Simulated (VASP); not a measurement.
# Sr (Fm-3m) in VASP: further runs, part 2 of 2

VASP 6.6.1.

## (4) Relaxation of cell and atoms, PBEsol

File INCAR:

```
  PREC = Accurate
  ENCUT = 500
  EDIFF = 1E-7
  ISMEAR = 0
  SIGMA = 0.1
  LREAL = False
  LASPH = True
  NELM = 120
  ALGO = Normal
  ISIF = 3
  LWAVE = False
  LCHARG = False
  GGA = PS
  IBRION = 2
  NSW = 80
  EDIFFG = -0.05
  GGA_COMPAT = False
  NELMIN = 4
```

File KPOINTS:

```
regular mesh
0
Gamma
  8 8 8
```

File POSCAR:

```
Sr
1.0
    0.0000000000      2.3649955712      2.3649955712
    2.3649955712      0.0000000000      2.3649955712
    2.3649955712      2.3649955712      0.0000000000
Sr
1
Direct
    0.0000000000      0.0000000000      0.0000000000
```

Potentials or basis: VASP PAW PBE potentials, release 64 (Sr_sv).

On the command line:

```sh
$ cat potpaw_PBE.64/Sr_sv/POTCAR > POTCAR
$ mpirun -np 1 vasp_std > vasp.out
```

OUTCAR:

```text
PREC = Accurate
   ENCUT = 500
   EDIFF = 1E-7
   ISMEAR = 0
   LREAL = False
   LASPH = True
   NELM = 120
   ISIF = 3
   GGA = PS
   IBRION = 2
   NSW = 80
   EDIFFG = -0.05
   NELMIN = 4

 ion  position               nearest neighbor table
   1  0.000  0.000  0.000-

  LATTYP: Found a face centered cubic cell.
 ALAT       =     4.7299911424

  Lattice vectors:

 A1 = (   0.0000000000,   2.3649955712,   2.3649955712)
 A2 = (   2.3649955712,   0.0000000000,   2.3649955712)
 A3 = (   2.3649955712,   2.3649955712,   0.0000000000)

Analysis of symmetry for initial positions (statically):
=====================================================================
 Subroutine PRICEL returns:
 Original cell was already a primitive cell.

 Routine SETGRP: Setting up the symmetry group for a
 face centered cubic supercell.

 Subroutine GETGRP returns: Found 48 space group operations
 (whereof 48 operations were pure point group operations)
 out of a pool of 48 trial point group operations.

The static configuration has the point symmetry O_h .

Analysis of symmetry for dynamics (positions and initial velocities):
=====================================================================
 Subroutine PRICEL returns:
 Original cell was already a primitive cell.

 Routine SETGRP: Setting up the symmetry group for a
 face centered cubic supercell.

 Subroutine GETGRP returns: Found 48 space group operations
 (whereof 48 operations were pure point group operations)
 out of a pool of 48 trial point group operations.

The dynamic configuration has the point symmetry O_h .

 Subroutine INISYM returns: Found 48 space group operations
 (whereof 48 operations are pure point group operations),
 and found     1 'primitive' translations

----------------------------------------------------------------------------------------

                                     Primitive cell

  volume of cell :      26.4558

  direct lattice vectors                    reciprocal lattice vectors
     0.000000000  2.364995571  2.364995571    -0.211416886  0.211416886  0.211416886
     2.364995571  0.000000000  2.364995571     0.211416886 -0.211416886  0.211416886
     2.364995571  2.364995571  0.000000000     0.211416886  0.211416886 -0.211416886

  length of vectors
     3.344608812  3.344608812  3.344608812     0.366184789  0.366184789  0.366184789

  position of ions in fractional coordinates (direct lattice)
     0.000000000  0.000000000  0.000000000

  ion indices of the primitive-cell ions
   primitive index   ion index
                 1           1

----------------------------------------------------------------------------------------

 KPOINTS: regular mesh

Automatic generation of k-mesh.
 Grid dimensions read from file:
 generate k-points for:    8    8    8

 Generating k-lattice:

  Cartesian coordinates                     Fractional coordinates (reciprocal lattice)
    -0.026427111  0.026427111  0.026427111     0.125000000  0.000000000  0.000000000
     0.026427111 -0.026427111  0.026427111     0.000000000  0.125000000  0.000000000
     0.026427111  0.026427111 -0.026427111     0.000000000  0.000000000  0.125000000

  Length of vectors
     0.045773099  0.045773099  0.045773099

  Shift w.r.t. Gamma in fractional coordinates (k-lattice)
     0.000000000  0.000000000  0.000000000

 Subroutine IBZKPT returns following result:
 ===========================================

 Found     29 irreducible k-points:

 Following reciprocal coordinates:
            Coordinates               Weight
  0.000000  0.000000  0.000000      1.000000
  0.125000  0.000000  0.000000      8.000000
  0.250000  0.000000  0.000000      8.000000
  0.375000  0.000000  0.000000      8.000000
  0.500000  0.000000  0.000000      4.000000
  0.125000  0.125000  0.000000      6.000000
[... 16 lines left out ...]
  0.500000  0.250000  0.125000     48.000000
 -0.375000  0.250000  0.125000     24.000000
 [... further k-points ...]
   k-points           NKPTS =     29   k-points in BZ     NKDIM =     29   number of bands    NBANDS=      9
   number of dos      NEDOS =    301   number of ions     NIONS =      1
   total plane-waves  NPLWV =  13824
   dimension x,y,z NGX =    24 NGY =   24 NGZ =   24
   dimension x,y,z NGXF=    48 NGYF=   48 NGZF=   48
   ions per type =               1
   NGX,Y,Z   is equivalent  to a cutoff of  11.93, 11.93, 11.93 a.u.
   NGXF,Y,Z  is equivalent  to a cutoff of  23.86, 23.86, 23.86 a.u.
 SYSTEM =  unknown system
   PREC   = accura    normal or accurate (medium, high low for compatibility)
   ISTART =      0    job   : 0-new  1-cont  2-samecut
   ICHARG =      2    charge: 1-file 2-atom 10-const
   ISPIN  =      1    spin polarized calculation?
   LNONCOLLINEAR =      F non collinear calculations
   LSORBIT =      F    spin-orbit coupling
   LASPH  =      T    aspherical Exc in radial PAW
   ENCUT  =  500.0 eV  36.75 Ry    6.06 a.u.   6.10  6.10  6.10*2*pi/ulx,y,z
   NELM   =    120;   NELMIN=  4; NELMDL= -5     # of ELM steps
   EDIFF  = 0.1E-06   stopping-criterion for ELM
   LREAL  =      F    real-space projection
   EDIFFG = -.5E-01   stopping-criterion for IOM
   NSW    =     80    number of steps for IOM
   IBRION =      2    ionic relax: 0-MD 1-quasi-New 2-CG
   NFREE  =      1    steps in history (QN), initial steepest desc. (CG)
   ISIF   =      3    stress and relaxation
   ISYM   =      2    0-nonsym 1-usesym 2-fastsym
   POTIM  = 0.5000    time-step for ionic-motion
   TEBEG  =    0.0;   TEEND  =   0.0 temperature during run
   PSTRESS=    0.0 pullay stress
   NELECT =      10.0000    total number of electrons
   NUPDOWN=      -1.0000    fix difference up-down
   EMIN   =  10.00;   EMAX   =-10.00  energy-range for DOS
   EFERMI =   0.00;   METHOD = LEGACY
   ISMEAR =     0;   SIGMA  =   0.10  broadening in eV -4-tet -1-fermi 0-gaus
   EFERMI_NEDOS =   21; number of points for ismear=-14 and -15
   IALGO  =     38    algorithm
   IMIX   =      4    mixing-type and parameters
     AMIX     =   0.40;   BMIX     =  1.00
     AMIX_MAG =   1.60;   BMIX_MAG =  1.00
  volume/ion in A,a.u.               =      26.46       178.53
  Fermi-wavevector in a.u.,A,eV,Ry     =   1.183681  2.236832 19.063117  1.401100
  Thomas-Fermi vector in A             =   2.319910
   LORBIT       =      0    0 simple, 1 ext, 2 COOP (PROOUT), +10 PAW based schemes
   GGA     = PS    functional components
   LHFCALC =     F    Hartree Fock is set to
   AEXX    =    0.0000 exact exchange contribution
   IVDW    =     0    specifies the selected vdW correction
   LEPSILON=     F    determine dielectric tensor
   LRPA    =     F    only Hartree local field effects (RPA)
 conjugate gradient relaxation of ions
 non-spin polarized calculation
 Gauss-broadening in eV      SIGMA  =   0.10
  energy-cutoff  :      500.00
  volume of cell :       26.46
 maximum number of plane-waves:       692
   NGX = 13   NGY = 13   NGZ = 13

--------------------------------------- Ionic step        1  -------------------------------------------

 number of electron      10.0000000 magnetization

 Free energy of the ion-electron system (eV)
  ---------------------------------------------------
  ext. energy  EPLUGINS =         0.00000000
  ---------------------------------------------------
  free energy    TOTEN  =        -0.69264416 eV

  energy without entropy =       -0.68704111  energy(sigma->0) =       -0.68984263

 E-fermi :   4.5706     XC(G=0): -10.1271

 val. band max:        4.5328162028   @ k =  -0.3750   0.5000   0.1250
 cond. band min:       4.5855628389   @ k =  -0.3750   0.2500   0.0000
 fundamental gap:      0.0527466360
 Fermi energy:         4.5706018014

 k-point     1 :       0.0000    0.0000    0.0000
  band No.  band energies     occupation
      1     -30.9125      2.00000
      2     -12.0501      2.00000
      3     -12.0501      2.00000
      4     -12.0501      2.00000
      5       0.5917      2.00000
      6       7.7791      0.00000
      7       7.7791      0.00000
      8       7.7791      0.00000
      9      10.9219      0.00000
[... 380 lines left out ...]
  energy  without entropy=       -1.8359765978  energy(sigma->0) =       -1.83705815

--------------------------------------- Ionic step        4  -------------------------------------------

 number of electron      10.0000000 magnetization

 Free energy of the ion-electron system (eV)
  ---------------------------------------------------
  ext. energy  EPLUGINS =         0.00000000
  ---------------------------------------------------
  free energy    TOTEN  =        -1.84299166 eV

  energy without entropy =       -1.84018258  energy(sigma->0) =       -1.84158712

 E-fermi :   1.7310     XC(G=0):  -7.6468

 val. band max:        1.5943154800   @ k =  -0.3750   0.3750   0.0000
 cond. band min:       1.7599751194   @ k =  -0.2500   0.5000   0.2500
 fundamental gap:      0.1656596394
 Fermi energy:         1.7309703467

 k-point     1 :       0.0000    0.0000    0.0000
  band No.  band energies     occupation
      1     -34.6738      2.00000
      2     -16.5599      2.00000
      3     -16.5599      2.00000
      4     -16.5599      2.00000
      5      -2.0320      2.00000
      6       4.1369      0.00000
      7       4.1369      0.00000
      8       4.1369      0.00000
      9       5.7251      0.00000
[... 304 lines left out ...]
  FREE ENERGIE OF THE ION-ELECTRON SYSTEM (eV)
  ---------------------------------------------------
  free  energy   TOTEN  =        -1.8429916625 eV

  energy  without entropy=       -1.8401825838  energy(sigma->0) =       -1.84158712

 reached required accuracy - stopping structural energy minimisation
```

Wall time 29 s (1 thread of AMD EPYC 7R13 (Zen 3), shared host); peak memory 0.11 GiB.

What came out:

```yaml
Free_energy: -1.8430 eV
Relaxed_volume: 51.35 Å³/atom
Relaxed_cell: a = 4.172 Å, b = 4.172 Å, c = 4.172 Å, α = 60.00°, β = 60.00°, γ = 60.00°
Space_group_after_relaxing_to_0.1_Å: Fm-3m (No. 225)
Energy_gained_by_relaxing: 1150.3 meV/atom
Ionic_steps: 4
Pressure_after_relaxing: 0.1 GPa
```

The path:
```
step  energy change (eV)  largest force (eV/Å)  pressure (GPa)  volume (Å³)
   1              0.0000                0.0000           22.44        26.46
   2             -1.0802                0.0000            3.06        43.33
   3             -1.1455                0.0000            0.67        49.26
   4             -1.1503                0.0000            0.09        51.35
```

Final structure:
```
Sr
1.0
     0.00000    2.95011    2.95011
     2.95011    0.00000    2.95011
     2.95011    2.95011    0.00000
Sr
1
Direct
  0.00000 0.00000 0.00000
```

Levels at points of the mesh, in eV from the Fermi level:
```csv
k point,band 3,band 4,band 5,band 6,band 7,band 8
"(0.00, 0.00, 0.00)",-18.29,-18.29,-3.76,2.41,2.41,2.41
"(0.50, 0.00, 0.00)",-18.33,-18.33,-1.17,0.17,2.24,2.24
"(0.50, 0.50, 0.00)",-18.38,-18.38,-0.72,0.28,1.22,5.14
```

Caveat: the volume moved by over 15 % at a fixed basis, so the end points are rough; the PAW data sets were made with another functional, which shifts forces and pressure a little. Zero-point motion and thermal expansion aren't in these numbers.

## (5) Overview

```tsv
task	cell	k mesh	pressure (GPa)
single point	a = 3.345 Å, angles 60.0°, 1 atom	6 × 6 × 6	22.2
single point	a = 4.169 Å, angles 60.0°, 1 atom	8 × 8 × 8	0.1
relaxation of cell and atoms	relaxed from a = 3.345 Å, angles 60.0°, 1 atom	8 × 8 × 8	0.1
```

Alike in all rows: level PBEsol; potentials or basis VASP PAW PBE potentials, release 64 (Sr_sv); no spin polarisation; cutoff (eV) 500; smearing gaussian 0.1 eV.

Caveats: some runs use coarse meshes; the PAW data sets were made with another functional, which shifts forces and pressure a little; the volume moved by over 15 % at a fixed basis, so the end points are rough (at least some runs).

Total energies depend on the potentials used, so only differences within one code and one set of settings carry meaning.
